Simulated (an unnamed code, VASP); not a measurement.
**Two plane-wave programs on BaTiO3**

POSCAR

```
BaTiO3
1.0
    2.9219632063      1.6869962437      2.3905427628
   -2.9219632063      1.6869962437      2.3905427628
    0.0000000000     -3.3739924874      2.3905427628
Ba Ti O
1 1 3
Direct
    0.0053925944      0.0053925944      0.0053925944
    0.5195354118      0.5195354118      0.5195354118
    0.4875238863      0.9711252211      0.4875238863
    0.4875238863      0.4875238863      0.9711252211
    0.9711252211      0.4875238863      0.4875238863
```

INCAR.step1

```
PREC = Accurate ; ENCUT = 520
ISMEAR = 0 ; SIGMA = 0.02
LREAL = False ; LASPH = True
NELM = 150 ; LMAXMIX = 4
LDAU = True ; LDAUTYPE = 2
LDAUL = -1 2 -1 ; LDAUU = 0 4 0
LDAUJ = 0 0 0 ; NBANDS = 28
GGA = PE ; ALGO = Normal
EDIFF = 1E-4 ; LWAVE = True
LCHARG = False
```

Contents of INCAR.step2:

```
PREC = Accurate ; ENCUT = 520
EDIFF = 1E-6 ; ISMEAR = 0
SIGMA = 0.02 ; LREAL = False
LASPH = True ; NELM = 150
ALGO = Normal ; ISIF = 2
LWAVE = False ; LCHARG = True
LMAXMIX = 4 ; LDAU = True
LDAUTYPE = 2 ; LDAUL = -1 2 -1
LDAUU = 0 4 0 ; LDAUJ = 0 0 0
LDAUPRINT = 1 ; METAGGA = R2SCAN
LMIXTAU = True ; LELF = True
LVHAR = True ; NBANDS = 28
ISTART = 1
```

Contents of KPOINTS:

```
Automatic mesh
0
Gamma
  6 6 6
```

Input for the unnamed code:

```yaml
crystal:
  lattice:
    - [2.9219632063, 1.6869962437, 2.3905427628]
    - [-2.9219632063, 1.6869962437, 2.3905427628]
    - [0.0, -3.3739924874, 2.3905427628]
  atoms:
    - { symbol: Ba, position: [0.0053925944, 0.0053925944, 0.0053925944] }
    - { symbol: Ti, position: [0.5195354118, 0.5195354118, 0.5195354118] }
    - { symbol: O, position: [0.4875238863, 0.9711252211, 0.4875238863] }
    - { symbol: O, position: [0.4875238863, 0.4875238863, 0.9711252211] }
    - { symbol: O, position: [0.9711252211, 0.4875238863, 0.4875238863] }
basis:
  ecutwfc: 500
kpoints:
  mp_grid: { grid: [6, 6, 6] }
  band_path: { path: [VBM, CBM], npoints: 2 }
hamiltonian:
  xc: r2scan
  hubbard: { sites: [{ species: Ti, l: d, u_eff: 4.0 }] }
scf:
  occupations: { method: gaussian, width: 0.02 }
output:
  forces: true
  stress: true
  eigenvalues: true
checkpoint:
  read: start.run
  write: ck
  compress: false
  write_wavefunctions: false
  write_every: 100000
```

Alike in both runs: task single point; functional r2SCAN; k mesh 6 × 6 × 6; occupations gaussian, width 0.02 eV; no spin polarisation; Hubbard terms Ti d U = 4.0 eV.

|  | VASP | unnamed code |
| --- | --- | --- |
| version | VASP 6.6.1 | unnamed code |
| potentials or method | VASP PAW PBE potentials, release 64 (Ba_sv, Ti_sv, O) | scalar-relativistic, plane waves, PAW |
| plane-wave cutoff (eV) | 520 | 500 |
| valence electrons in the cell | 40 | 40 |

```csv
,VASP,unnamed code,unnamed code less VASP
gap on the k mesh at the Fermi level (eV),3.43,3.40,-0.030
least direct gap on the mesh (eV),4.00,3.94,-0.061
pressure (GPa),-4.7,-7.9,-3.19
"traceless stress, the component that is largest in VASP (GPa)",0.55,1.17,+0.618
rms of the force components (eV/Å),0.339,0.002,-0.3378
```

VASP's potentials were made for PBE, not for r2SCAN. The programs project onto different local orbitals, so the same U acts differently, and such runs can settle in different states. Atom by atom the forces differ by 0.341 eV/Å (rms over components).

Neither program's run includes spin-orbit coupling.

Time and hardware:

- unnamed code: 54 s of wall time on 1 thread of an Arm Neoverse V2, started by `dft run input.yaml --threads 1 --pin off --max-ram 2560MiB --backend cpu --events-out ev --progress --plain --runs-dir out`.

Each time is that of a single run on a host shared with other jobs, which can slow it. A time includes anything else that the run computed. The unnamed code was a development build.
